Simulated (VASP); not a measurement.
# InSb (Imm2) in VASP: relaxation of the atoms with PBEsol

Aim: the relaxation of the atoms of InSb with PBEsol.

Program: VASP 6.6.1. These are calculated values, not measurements. Logs are shortened: lines on timing, memory, paths and dates and some standing lists are left out, and cuts for length are marked.

### 1 The cell of the first run

Symmetry: Imm2, No. 44, orthorhombic system. The conventional cell has a = 4.564 Å, b = 4.638 Å, c = 6.455 Å, α = 90.00°, β = 90.00°, γ = 90.00°. In (site symmetry mm2) has 4 Sb at 2.79 to 2.83 Å within 3.7 Å. Within 3.7 Å of Sb (site symmetry mm2) lie 4 In at 2.79 to 2.83 Å.

### 2 Relaxation of the atoms, PBEsol (strained cell)

File INCAR:

```
  ALGO = Normal
  EDIFF = 1E-7
  EDIFFG = -0.002
  ENCUT = 450
  GGA = PS
  GGA_COMPAT = False
  IBRION = 2
  ISIF = 2
  ISMEAR = 0
  LASPH = True
  LCHARG = False
  LREAL = False
  LWAVE = False
  NELM = 120
  NELMIN = 4
  NSW = 60
  PREC = Accurate
  SIGMA = 0.1
```

File KPOINTS:

```
k-points
0
Gamma
  10 10 10
```

File POSCAR:

```
InSb
1.0
    0.0260798808      3.2534651352      3.2273852543
    3.2534651352      0.0260798808      3.2273852543
    3.2795450160      3.2795450160      0.0000000000
In Sb
1 1
Direct
    0.0000000000      0.0000000000      0.0000000000
    0.2500000000      0.2500000000      0.2500000000
```

Potentials or basis: VASP PAW PBE potentials, release 64 (In_d, Sb).

Run with:

```
> cat potpaw_PBE.64/In_d/POTCAR potpaw_PBE.64/Sb/POTCAR > POTCAR
> mpirun -np 1 vasp_std > vasp.out
```

OUTCAR:

```text
EDIFF = 1E-7
   EDIFFG = -0.002
   ENCUT = 450
   GGA = PS
   IBRION = 2
   ISIF = 2
   ISMEAR = 0
   LASPH = True
   LREAL = False
   NELM = 120
   NELMIN = 4
   NSW = 60
   PREC = Accurate

 ion  position               nearest neighbor table
   1  0.000  0.000  0.000-   2 2.79   2 2.79   2 2.83   2 2.83
   2  0.250  0.250  0.250-   1 2.79   1 2.79   1 2.83   1 2.83

  LATTYP: Found a body centered orthorhombic cell.
 ALAT       =     4.5642119978
 B/A-ratio  =     1.0161616161
 C/A-ratio  =     1.4142135623

  Lattice vectors:

 A1 = (   3.2534651352,   0.0260798808,  -3.2273852543)
 A2 = (  -3.2534651352,  -0.0260798808,  -3.2273852543)
 A3 = (   0.0260798808,   3.2534651352,   3.2273852543)

Analysis of symmetry for initial positions (statically):
=====================================================================
 Subroutine PRICEL returns:
 Original cell was already a primitive cell.

 Routine SETGRP: Setting up the symmetry group for a
 body centered orthorhombic supercell.

 Subroutine GETGRP returns: Found  4 space group operations
 (whereof  4 operations were pure point group operations)
 out of a pool of  8 trial point group operations.

The static configuration has the point symmetry C_2v.

Analysis of symmetry for dynamics (positions and initial velocities):
=====================================================================
 Subroutine PRICEL returns:
 Original cell was already a primitive cell.

 Routine SETGRP: Setting up the symmetry group for a
 body centered orthorhombic supercell.

 Subroutine GETGRP returns: Found  4 space group operations
 (whereof  4 operations were pure point group operations)
 out of a pool of  8 trial point group operations.

The dynamic configuration has the point symmetry C_2v.

 Subroutine INISYM returns: Found  4 space group operations
 (whereof  4 operations are pure point group operations),
 and found     1 'primitive' translations

----------------------------------------------------------------------------------------

                                     Primitive cell

  volume of cell :      68.3196

  direct lattice vectors                    reciprocal lattice vectors
     0.026079881  3.253465135  3.227385254    -0.154924176  0.154924176  0.154924176
     3.253465135  0.026079881  3.227385254     0.154924176 -0.154924176  0.154924176
     3.279545016  3.279545016  0.000000000     0.152460173  0.152460173 -0.154924176

  length of vectors
     4.582764572  4.582764572  4.637977040     0.268336544  0.268336544  0.265498981

  position of ions in fractional coordinates (direct lattice)
     0.000000000  0.000000000  0.000000000
     0.250000000  0.250000000  0.250000000

  ion indices of the primitive-cell ions
   primitive index   ion index
                 1           1
                 2           2

----------------------------------------------------------------------------------------

 KPOINTS: k-points

Automatic generation of k-mesh.
 Grid dimensions read from file:
 generate k-points for:   10   10   10

 Generating k-lattice:

  Cartesian coordinates                     Fractional coordinates (reciprocal lattice)
    -0.015492418  0.015492418  0.015492418     0.100000000 -0.000000000  0.000000000
     0.015492418 -0.015492418  0.015492418    -0.000000000  0.100000000  0.000000000
     0.015246017  0.015246017 -0.015492418     0.000000000  0.000000000  0.100000000

  Length of vectors
     0.026833654  0.026833654  0.026549898

  Shift w.r.t. Gamma in fractional coordinates (k-lattice)
     0.000000000  0.000000000  0.000000000

 Subroutine IBZKPT returns following result:
 ===========================================

 Found    171 irreducible k-points:

 Following reciprocal coordinates:
            Coordinates               Weight
  0.000000  0.000000  0.000000      1.000000
  0.100000 -0.000000  0.000000      4.000000
  0.200000 -0.000000  0.000000      4.000000
  0.300000  0.000000  0.000000      4.000000
  0.400000 -0.000000  0.000000      4.000000
  0.500000 -0.000000  0.000000      2.000000
[... 16 lines left out ...]
  0.300000  0.300000  0.000000      2.000000
  0.400000  0.300000  0.000000      4.000000
 [... further k-points ...]
   k-points           NKPTS =    171   k-points in BZ     NKDIM =    171   number of bands    NBANDS=     13
   number of dos      NEDOS =    301   number of ions     NIONS =      2
   total plane-waves  NPLWV =  32768
   dimension x,y,z NGX =    32 NGY =   32 NGZ =   32
   dimension x,y,z NGXF=    64 NGYF=   64 NGZF=   64
   ions per type =               1   1
   NGX,Y,Z   is equivalent  to a cutoff of  11.61, 11.61, 11.47 a.u.
   NGXF,Y,Z  is equivalent  to a cutoff of  23.22, 23.22, 22.94 a.u.
 SYSTEM =  unknown system
   PREC   = accura    normal or accurate (medium, high low for compatibility)
   ISTART =      0    job   : 0-new  1-cont  2-samecut
   ICHARG =      2    charge: 1-file 2-atom 10-const
   ISPIN  =      1    spin polarized calculation?
   LNONCOLLINEAR =      F non collinear calculations
   LSORBIT =      F    spin-orbit coupling
   LASPH  =      T    aspherical Exc in radial PAW
   ENCUT  =  450.0 eV  33.07 Ry    5.75 a.u.   7.93  7.93  8.02*2*pi/ulx,y,z
   NELM   =    120;   NELMIN=  4; NELMDL= -5     # of ELM steps
   EDIFF  = 0.1E-06   stopping-criterion for ELM
   LREAL  =      F    real-space projection
   EDIFFG = -.2E-02   stopping-criterion for IOM
   NSW    =     60    number of steps for IOM
   IBRION =      2    ionic relax: 0-MD 1-quasi-New 2-CG
   NFREE  =      1    steps in history (QN), initial steepest desc. (CG)
   ISIF   =      2    stress and relaxation
   ISYM   =      2    0-nonsym 1-usesym 2-fastsym
   POTIM  = 0.5000    time-step for ionic-motion
   TEBEG  =    0.0;   TEEND  =   0.0 temperature during run
   PSTRESS=    0.0 pullay stress
   NELECT =      18.0000    total number of electrons
   NUPDOWN=      -1.0000    fix difference up-down
   EMIN   =  10.00;   EMAX   =-10.00  energy-range for DOS
   EFERMI =   0.00;   METHOD = LEGACY
   ISMEAR =     0;   SIGMA  =   0.10  broadening in eV -4-tet -1-fermi 0-gaus
   EFERMI_NEDOS =   21; number of points for ismear=-14 and -15
   IALGO  =     38    algorithm
   IMIX   =      4    mixing-type and parameters
     AMIX     =   0.40;   BMIX     =  1.00
     AMIX_MAG =   1.60;   BMIX_MAG =  1.00
  volume/ion in A,a.u.               =      34.16       230.52
  Fermi-wavevector in a.u.,A,eV,Ry     =   1.049504  1.983274 14.986243  1.101458
  Thomas-Fermi vector in A             =   2.184469
   LORBIT       =      0    0 simple, 1 ext, 2 COOP (PROOUT), +10 PAW based schemes
   GGA     = PS    functional components
   LHFCALC =     F    Hartree Fock is set to
   AEXX    =    0.0000 exact exchange contribution
   IVDW    =     0    specifies the selected vdW correction
   LEPSILON=     F    determine dielectric tensor
   LRPA    =     F    only Hartree local field effects (RPA)
 conjugate gradient relaxation of ions
 non-spin polarized calculation
 Gauss-broadening in eV      SIGMA  =   0.10
  energy-cutoff  :      450.00
  volume of cell :       68.32
 maximum number of plane-waves:      1494
   NGX = 15   NGY = 15   NGZ = 17

--------------------------------------- Ionic step        1  -------------------------------------------

 number of electron      18.0000010 magnetization

 Free energy of the ion-electron system (eV)
  ---------------------------------------------------
  ext. energy  EPLUGINS =         0.00000000
  ---------------------------------------------------
  free energy    TOTEN  =        -7.69494000 eV

  energy without entropy =       -7.69475253  energy(sigma->0) =       -7.69484627

------------------------ aborting loop because EDIFF is reached ----------------------------------------

  FORCE on cell =-STRESS in cart. coord.  units (eV):
  Direction    XX          YY          ZZ          XY          YZ          ZX
  --------------------------------------------------------------------------------------
  -------------------------------------------------------------------------------------
  Total        0.2533996      0.2533996      0.3441995     -0.3287344      0.0000000      0.0000000
  in kB        5.9425293      5.9425293      8.0718965     -7.7092214      0.0000000      0.0000000
  external PRESSURE =       6.6523183 kB  Pullay stress =       0.0000000 kB
[... 57 lines left out ...]
  energy  without entropy=       -7.6957581380  energy(sigma->0) =       -7.69584886

--------------------------------------- Ionic step        3  -------------------------------------------

 number of electron      18.0000008 magnetization

 Free energy of the ion-electron system (eV)
  ---------------------------------------------------
  ext. energy  EPLUGINS =         0.00000000
  ---------------------------------------------------
  free energy    TOTEN  =        -7.69607449 eV

  energy without entropy =       -7.69589719  energy(sigma->0) =       -7.69598584

 E-fermi :   4.9650     XC(G=0):  -8.8487

 val. band max:        4.9561969430   @ k =   0.0000   0.0000   0.0000
 cond. band min:       5.3063195794   @ k =   0.5000  -0.0000   0.0000
 fundamental gap:      0.3501226364
 Fermi energy:         4.9649523790

 k-point     1 :       0.0000    0.0000    0.0000
  band No.  band energies     occupation
      1      -9.6198      2.00000
      2      -9.6195      2.00000
      3      -9.6181      2.00000
      4      -9.5345      2.00000
      5      -9.5334      2.00000
      6      -5.8066      2.00000
      7       4.6159      2.00000
      8       4.8426      1.91652
      9       4.9397      1.27853
     10       4.9562      1.09854
     11       7.7920      0.00000
     12       7.8369      0.00000
     13       7.9096      0.00000
[... 353 lines left out ...]
 k-point    24 :       0.4000    0.3000    0.0000
  band No.  band energies     occupation
      1      -9.6836      2.00000
      2      -9.5874      2.00000
      3      -9.5846      2.00000
      4      -9.5486      2.00000
      5      -9.5265      2.00000
      6      -4.4320      2.00000
      7      -0.0566      2.00000
      8       2.7891      2.00000
      9       2.9100      2.00000
     10       6.2714      0.00000
     11       7.1991      0.00000
     12      10.6975      0.00000
     13      11.2462      0.00000

 [... further k-points ...]

------------------------ aborting loop because EDIFF is reached ----------------------------------------

  FORCE on cell =-STRESS in cart. coord.  units (eV):
  Direction    XX          YY          ZZ          XY          YZ          ZX
  --------------------------------------------------------------------------------------
  -------------------------------------------------------------------------------------
  Total        0.2462162      0.2462162      0.3370777     -0.1864771      0.0000000      0.0000000
  in kB        5.7740691      5.7740691      7.9048816     -4.3731144      0.0000000      0.0000000
  external PRESSURE =       6.4843399 kB  Pullay stress =       0.0000000 kB
[... 17 lines left out ...]
  FREE ENERGIE OF THE ION-ELECTRON SYSTEM (eV)
  ---------------------------------------------------
  free  energy   TOTEN  =        -7.6960744883 eV

  energy  without entropy=       -7.6958971867  energy(sigma->0) =       -7.69598584

 reached required accuracy - stopping structural energy minimisation
```

Run time: 4.1 min. Hardware: 1 thread of Intel Xeon 8259CL, shared host; peak memory 0.28 GiB.

Results:

| Property | Result |
| --- | --- |
| Free energy | -7.6961 eV |
| Energy gained by relaxing | 0.6 meV/atom |
| Ionic steps | 3 |
| Pressure after relaxing | 0.6 GPa |
| Band gap on the k mesh | 0.02 eV |

Stress tensor (GPa, compression positive):
```
 0.58 -0.44  0.00
-0.44  0.58  0.00
 0.00  0.00  0.79
```

The path:
```csv
step,energy change (eV),largest force (eV/Å),pressure (GPa)
1,0.0000,0.1242,0.67
2,-0.0010,0.0430,0.66
3,-0.0011,0.0003,0.65
```

Final structure:
```cif
data_structure
_symmetry_space_group_name_H-M 'P 1'
_symmetry_Int_Tables_number 1
_cell_length_a 4.5828
_cell_length_b 4.5828
_cell_length_c 4.6380
_cell_angle_alpha 59.601
_cell_angle_beta 59.601
_cell_angle_gamma 59.732
_cell_volume 68.32
loop_
_atom_site_label
_atom_site_type_symbol
_atom_site_fract_x
_atom_site_fract_y
_atom_site_fract_z
_atom_site_occupancy
In1 In 0.00142 0.00142 0.99858 1
Sb1 Sb 0.24858 0.24858 0.25142 1
```

Levels at points of the mesh, in eV from the valence-band top:
```csv
k point,band 7,band 8,band 9,band 10,band 11,band 12
"(0.00, 0.00, 0.00)",-0.32,-0.10,0.00,0.02,2.85,2.90
"(0.50, 0.00, 0.00)",-5.65,-1.12,-1.01,0.37,3.69,3.75
"(0.50, 0.50, 0.00)",-5.93,-2.39,-2.24,1.10,1.32,8.04
"(0.00, 0.00, 0.50)",-5.68,-1.00,-1.00,0.50,3.77,3.79
"(0.50, 0.00, 0.50)",-5.97,-2.28,-2.27,1.25,1.26,8.01
```

Caveat: the cell differs from its parent crystal (strained cell); the smearing spreads over this small gap; semilocal functionals underestimate gaps, and a narrow one can read as zero; the PAW data sets were made with another functional, which shifts forces and pressure a little; spin-orbit coupling is left out, which moves the levels of the heavy elements. A k mesh can miss the band edges.

The gap in the log of VASP goes by the Fermi energy; the results here count the filled bands.